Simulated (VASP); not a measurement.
# Cr2Ge6Mo (Fmmm) in VASP: single point with PBE

Aim: the single point of Cr2Ge6Mo with PBE.

Everything below comes from runs of VASP 6.6.1. Logs are shortened: lines on timing, memory, paths and dates and some standing lists are left out, and cuts for length are marked.

## (1) The cell of the first run

It takes space group Fmmm (No. 69, orthorhombic). Conventional cell: a = 4.629 Å, b = 8.153 Å, c = 13.871 Å, α = 90.00°, β = 90.00°, γ = 90.00°. Within 3.5 Å of Cr (site symmetry mm2) lie 10 Ge at 2.62 to 2.77 Å and 2 Cr at 3.26 Å and 2 Mo at 3.27 Å. Within 3.4 Å of Ge (site symmetry m) lie 9 Ge at 2.61 to 3.29 Å and 4 Cr at 2.62 to 2.77 Å and 1 Mo at 2.68 Å. Ge (site symmetry m2m) has 9 Ge at 2.62 to 3.29 Å and 3 Mo at 2.66 to 2.76 Å and 2 Cr at 2.66 Å within 3.5 Å. Mo (site symmetry mmm) has 10 Ge at 2.66 to 2.76 Å and 4 Cr at 3.27 Å within 3.5 Å.

## (2) Single point, PBE

Contents of INCAR:

```
  ALGO = Normal
  EDIFF = 1E-6
  ENCUT = 500
  GGA = PE
  GGA_COMPAT = F
  ISIF = 2
  ISMEAR = 0
  LASPH = T
  LCHARG = F
  LREAL = F
  LWAVE = F
  NBANDS = 71
  NELM = 120
  PREC = Accurate
  SIGMA = 0.2
```

Contents of KPOINTS:

```
k-points
0
Gamma
  6 6 6
```

Contents of POSCAR:

```
Cr2Ge6Mo
1.0
    4.6291422311      0.0000000000      0.0000000000
    2.3145711156      4.0764305817      0.0000000000
    2.3145711156      0.0000000000      6.9354130547
Cr Ge Mo
2 6 1
Direct
    0.1670395542      0.0000000000      0.6659208916
    0.8329604458      0.0000000000      0.3340791084
    0.5088574092      0.3199255908      0.6623595908
    0.1712170000      0.3199255908      0.3376404092
    0.8391289130      0.3217421739      0.0000000000
    0.8287830000      0.6800744092      0.6623595908
    0.4911425908      0.6800744092      0.3376404092
    0.1608710870      0.6782578261      0.0000000000
    0.5000000000      0.0000000000      0.0000000000
```

Potentials or basis: VASP PAW PBE potentials, release 64 (Cr_pv, Ge_d, Mo_sv).

Run with:

```sh
cat potpaw_PBE.64/Cr_pv/POTCAR potpaw_PBE.64/Ge_d/POTCAR potpaw_PBE.64/Mo_sv/POTCAR > POTCAR
mpirun -np 1 vasp_std > vasp.out
```

OUTCAR:

```text
EDIFF = 1E-6
   ENCUT = 500
   GGA = PE
   ISIF = 2
   ISMEAR = 0
   LASPH = T
   LREAL = F
   NELM = 120
   PREC = Accurate

 ion  position               nearest neighbor table
   1  0.167  0.000  0.666-   4 2.62   7 2.62   6 2.66   3 2.66   3 2.66   6 2.66   8 2.66   5 2.66
                             3 2.77   6 2.77   9 3.27   9 3.27
   2  0.833  0.000  0.334-   3 2.62   6 2.62   4 2.66   7 2.66   7 2.66   4 2.66   8 2.66   5 2.66
                             4 2.77   7 2.77   9 3.27   9 3.27
   3  0.509  0.320  0.662-   6 2.61   2 2.62   1 2.66   1 2.66   9 2.68   7 2.69   6 2.74   6 2.74
                             8 2.76   1 2.77
   4  0.171  0.320  0.338-   7 2.61   1 2.62   2 2.66   2 2.66   9 2.68   6 2.69   7 2.74   7 2.74
                             8 2.76   2 2.77
   5  0.839  0.322  0.000-   8 2.62   9 2.66   9 2.66   1 2.66   2 2.66   8 2.73   8 2.73   6 2.76
                             7 2.76   9 2.76
   6  0.829  0.680  0.662-   3 2.61   2 2.62   1 2.66   1 2.66   9 2.68   4 2.69   3 2.74   3 2.74
                             5 2.76   1 2.77
   7  0.491  0.680  0.338-   4 2.61   1 2.62   2 2.66   2 2.66   9 2.68   3 2.69   4 2.74   4 2.74
                             5 2.76   2 2.77
   8  0.161  0.678  0.000-   5 2.62   9 2.66   9 2.66   1 2.66   2 2.66   5 2.73   5 2.73   4 2.76
                             3 2.76   9 2.76
   9  0.500  0.000  0.000-   5 2.66   8 2.66   8 2.66   5 2.66   6 2.68   7 2.68   4 2.68   3 2.68
                             5 2.76   8 2.76   2 3.27   1 3.27   2 3.27   1 3.27

  LATTYP: Found a face centered orthorhombic cell.
 ALAT       =     4.6291422311
 B/A-ratio  =     1.7612034274
 C/A-ratio  =     2.9964138963

  Lattice vectors:

 A1 = (   0.0000000001,   4.0764305817,   6.9354130547)
 A2 = (   2.3145711156,   0.0000000000,   6.9354130547)
 A3 = (   2.3145711156,   4.0764305817,   0.0000000000)

Analysis of symmetry for initial positions (statically):
=====================================================================
 Subroutine PRICEL returns:
 Original cell was already a primitive cell.

 Routine SETGRP: Setting up the symmetry group for a
 face centered orthorhombic supercell.

 Subroutine GETGRP returns: Found  8 space group operations
 (whereof  8 operations were pure point group operations)
 out of a pool of  8 trial point group operations.

The static configuration has the point symmetry D_2h.

Analysis of symmetry for dynamics (positions and initial velocities):
=====================================================================
 Subroutine PRICEL returns:
 Original cell was already a primitive cell.

 Routine SETGRP: Setting up the symmetry group for a
 face centered orthorhombic supercell.

 Subroutine GETGRP returns: Found  8 space group operations
 (whereof  8 operations were pure point group operations)
 out of a pool of  8 trial point group operations.

The dynamic configuration has the point symmetry D_2h.

 Subroutine INISYM returns: Found  8 space group operations
 (whereof  8 operations are pure point group operations),
 and found     1 'primitive' translations

----------------------------------------------------------------------------------------

                                     Primitive cell

  volume of cell :     130.8739

  direct lattice vectors                    reciprocal lattice vectors
     4.629142231  0.000000000  0.000000000     0.216022742 -0.122656326 -0.072093759
     2.314571116  4.076430582  0.000000000     0.000000000  0.245312653  0.000000000
     2.314571116  0.000000000  6.935413055     0.000000000  0.000000000  0.144187519

  length of vectors
     4.629142231  4.687699408  7.311442654     0.258665633  0.245312653  0.144187519

  position of ions in fractional coordinates (direct lattice)
     0.167039554  0.000000000  0.665920892
     0.832960446  0.000000000  0.334079108
     0.508857409  0.319925591  0.662359591
     0.171217000  0.319925591  0.337640409
     0.839128913  0.321742174  0.000000000
     0.828783000  0.680074409  0.662359591
     0.491142591  0.680074409  0.337640409
     0.160871087  0.678257826  0.000000000
     0.500000000  0.000000000  0.000000000

  ion indices of the primitive-cell ions
   primitive index   ion index
                 1           1
                 2           2
                 3           3
                 4           4
                 5           5
                 6           6
                 7           7
                 8           8
                 9           9

----------------------------------------------------------------------------------------

 KPOINTS: k-points

Automatic generation of k-mesh.
 Grid dimensions read from file:
 generate k-points for:    6    6    6

 Generating k-lattice:

  Cartesian coordinates                     Fractional coordinates (reciprocal lattice)
     0.036003790 -0.020442721 -0.012015627     0.166666667 -0.000000000  0.000000000
     0.000000000  0.040885442  0.000000000     0.000000000  0.166666667  0.000000000
     0.000000000  0.000000000  0.024031253     0.000000000  0.000000000  0.166666667

  Length of vectors
     0.043110939  0.040885442  0.024031253

  Shift w.r.t. Gamma in fractional coordinates (k-lattice)
     0.000000000  0.000000000  0.000000000

 Subroutine IBZKPT returns following result:
 ===========================================

 Found     46 irreducible k-points:

 Following reciprocal coordinates:
            Coordinates               Weight
  0.000000  0.000000  0.000000      1.000000
  0.166667  0.000000 -0.000000      8.000000
  0.333333  0.000000  0.000000      8.000000
  0.500000  0.000000 -0.000000      4.000000
  0.000000  0.166667  0.000000      2.000000
  0.333333  0.166667  0.000000      4.000000
[... 16 lines left out ...]
 -0.166667  0.166667  0.166667      8.000000
  0.000000  0.333333  0.166667      4.000000
 [... further k-points ...]
   k-points           NKPTS =     46   k-points in BZ     NKDIM =     46   number of bands    NBANDS=     71
   number of dos      NEDOS =    301   number of ions     NIONS =      9
   total plane-waves  NPLWV =  69984
   dimension x,y,z NGX =    36 NGY =   36 NGZ =   54
   dimension x,y,z NGXF=    72 NGYF=   72 NGZF=  108
   ions per type =               2   6   1
   NGX,Y,Z   is equivalent  to a cutoff of  12.93, 12.77, 12.28 a.u.
   NGXF,Y,Z  is equivalent  to a cutoff of  25.86, 25.53, 24.56 a.u.
 SYSTEM =  unknown system
   PREC   = accura    normal or accurate (medium, high low for compatibility)
   ISTART =      0    job   : 0-new  1-cont  2-samecut
   ICHARG =      2    charge: 1-file 2-atom 10-const
   ISPIN  =      1    spin polarized calculation?
   LNONCOLLINEAR =      F non collinear calculations
   LSORBIT =      F    spin-orbit coupling
   LASPH  =      T    aspherical Exc in radial PAW
   ENCUT  =  500.0 eV  36.75 Ry    6.06 a.u.   8.44  8.55 13.33*2*pi/ulx,y,z
   NELM   =    120;   NELMIN=  2; NELMDL= -5     # of ELM steps
   EDIFF  = 0.1E-05   stopping-criterion for ELM
   LREAL  =      F    real-space projection
   EDIFFG = 0.1E-04   stopping-criterion for IOM
   NSW    =      0    number of steps for IOM
   IBRION =     -1    ionic relax: 0-MD 1-quasi-New 2-CG
   NFREE  =      0    steps in history (QN), initial steepest desc. (CG)
   ISIF   =      2    stress and relaxation
   ISYM   =      2    0-nonsym 1-usesym 2-fastsym
   POTIM  = 0.5000    time-step for ionic-motion
   TEBEG  =    0.0;   TEEND  =   0.0 temperature during run
   PSTRESS=    0.0 pullay stress
   NELECT =     122.0000    total number of electrons
   NUPDOWN=      -1.0000    fix difference up-down
   EMIN   =  10.00;   EMAX   =-10.00  energy-range for DOS
   EFERMI =   0.00;   METHOD = LEGACY
   ISMEAR =     0;   SIGMA  =   0.20  broadening in eV -4-tet -1-fermi 0-gaus
   EFERMI_NEDOS =   21; number of points for ismear=-14 and -15
   IALGO  =     38    algorithm
   IMIX   =      4    mixing-type and parameters
     AMIX     =   0.40;   BMIX     =  1.00
     AMIX_MAG =   1.60;   BMIX_MAG =  1.00
  volume/ion in A,a.u.               =      14.54        98.13
  Fermi-wavevector in a.u.,A,eV,Ry     =   1.599228  3.022103 34.797325  2.557531
  Thomas-Fermi vector in A             =   2.696554
   LORBIT       =      0    0 simple, 1 ext, 2 COOP (PROOUT), +10 PAW based schemes
   GGA     = PE    functional components
   LHFCALC =     F    Hartree Fock is set to
   AEXX    =    0.0000 exact exchange contribution
   IVDW    =     0    specifies the selected vdW correction
   LEPSILON=     F    determine dielectric tensor
   LRPA    =     F    only Hartree local field effects (RPA)
 non-spin polarized calculation
 Gauss-broadening in eV      SIGMA  =   0.20
  energy-cutoff  :      500.00
  volume of cell :      130.87
 maximum number of plane-waves:      3362
 NGX is ok and might be reduce to    36
   NGX = 17   NGY = 17   NGZ = 27

 number of electron     121.9999962 magnetization

 Free energy of the ion-electron system (eV)
  ---------------------------------------------------
  ext. energy  EPLUGINS =         0.00000000
  ---------------------------------------------------
  free energy    TOTEN  =       -57.02420966 eV

  energy without entropy =      -56.97413191  energy(sigma->0) =      -56.99917078

 E-fermi :   9.7604     XC(G=0): -12.7246

 val. band max:        9.7420830799   @ k =   0.0000   0.1667   0.1667
 cond. band min:       9.7792331077   @ k =   0.0000   0.5000   0.5000
 fundamental gap:      0.0371500278
 Fermi energy:         9.7603792966

 k-point     1 :       0.0000    0.0000    0.0000
  band No.  band energies     occupation
      1     -51.0421      2.00000
      2     -33.2132      2.00000
      3     -33.2057      2.00000
      4     -33.1944      2.00000
      5     -33.1871      2.00000
      6     -33.1253      2.00000
[... 63 lines left out ...]
     70      12.3626      0.00000
     71      12.6857      0.00000

 k-point     2 :       0.1667    0.0000   -0.0000
  band No.  band energies     occupation
      1     -51.0421      2.00000
      2     -33.2132      2.00000
      3     -33.2074      2.00000
      4     -33.1928      2.00000
      5     -33.1872      2.00000
      6     -33.1251      2.00000
[... 63 lines left out ...]
     70      12.6130      0.00000
     71      12.9131      0.00000

 k-point     3 :       0.3333    0.0000    0.0000
  band No.  band energies     occupation
      1     -51.0420      2.00000
      2     -33.2132      2.00000
      3     -33.2103      2.00000
      4     -33.1903      2.00000
      5     -33.1875      2.00000
      6     -33.1245      2.00000
[... 1543 lines left out ...]
     70      12.7113      0.00000
     71      12.9909      0.00000

 k-point    24 :       0.0000    0.3333    0.1667
  band No.  band energies     occupation
      1     -51.0420      2.00000
      2     -33.2130      2.00000
      3     -33.2057      2.00000
      4     -33.1945      2.00000
      5     -33.1871      2.00000
      6     -33.1262      2.00000
[... 63 lines left out ...]
     70      12.2229      0.00000
     71      13.6593      0.00000

 [... further k-points ...]

------------------------ aborting loop because EDIFF is reached ----------------------------------------

  FORCE on cell =-STRESS in cart. coord.  units (eV):
  Direction    XX          YY          ZZ          XY          YZ          ZX
  --------------------------------------------------------------------------------------
  -------------------------------------------------------------------------------------
  Total        0.0791740      0.3221717      0.1221851      0.0000000      0.0000000      0.0000000
  in kB        0.9692598      3.9440736      1.4958077      0.0000000      0.0000000      0.0000000
  external PRESSURE =       2.1363804 kB  Pullay stress =       0.0000000 kB

 VOLUME and BASIS-vectors are now :
 -----------------------------------------------------------------------------
  energy-cutoff  :      500.00
  volume of cell :      130.87
      direct lattice vectors                 reciprocal lattice vectors
     4.629142231  0.000000000  0.000000000     0.216022742 -0.122656326 -0.072093759
     2.314571116  4.076430582  0.000000000     0.000000000  0.245312653  0.000000000
     2.314571116  0.000000000  6.935413055     0.000000000  0.000000000  0.144187519

 POSITION                                       TOTAL-FORCE (eV/Angst)
 -----------------------------------------------------------------------------------
      2.31457      0.00000      4.61844        -0.000000      0.000000     -0.001716
      4.62914      0.00000      2.31698         0.000000      0.000000      0.001716
      4.62914      1.30415      4.59374         0.000000      0.013816     -0.002511
      2.31457      1.30415      2.34168         0.000000      0.013816      0.002511
      4.62914      1.31156      0.00000         0.000000      0.017306     -0.000000
      6.94371      2.77228      4.59374        -0.000000     -0.013816     -0.002511
      4.62914      2.77228      2.34168        -0.000000     -0.013816      0.002511
      2.31457      2.76487      0.00000        -0.000000     -0.017306     -0.000000
      2.31457      0.00000      0.00000         0.000000      0.000000     -0.000000
 -----------------------------------------------------------------------------------
    total drift:                                0.000000      0.000000      0.000000

  FREE ENERGIE OF THE ION-ELECTRON SYSTEM (eV)
  ---------------------------------------------------
  free  energy   TOTEN  =       -57.0242096592 eV

  energy  without entropy=      -56.9741319055  energy(sigma->0) =      -56.99917078
```

It took 7 min on 1 thread of Intel Xeon Platinum 8375C at 2.90GHz (Ice Lake), shared host; peak memory 0.46 GiB.

What came out:

```
Free energy            : -57.0242 eV
Pressure               : 0.2 GPa
Largest force          : 0.017 eV/Å
Band gap on the k mesh : zero (bands 61 and 62 overlap by 0.41 eV)
```

Forces on the atoms (eV/Å):
```
Cr   0.000  0.000 -0.002
Cr   0.000  0.000  0.002
Ge   0.000  0.014 -0.003
Ge   0.000  0.014  0.003
Ge   0.000  0.017  0.000
Ge   0.000 -0.014 -0.003
Ge   0.000 -0.014  0.003
Ge   0.000 -0.017  0.000
Mo   0.000  0.000  0.000
```

Stress tensor (GPa, compression positive):
```
0.10 0.00 0.00
0.00 0.39 0.00
0.00 0.00 0.15
```

Caveat: the run has no spin polarisation. Spin polarisation is off, so any magnetic state and its effect on volume and gap are missing.

The gap in the log of VASP goes by the Fermi energy; the results here count the filled bands.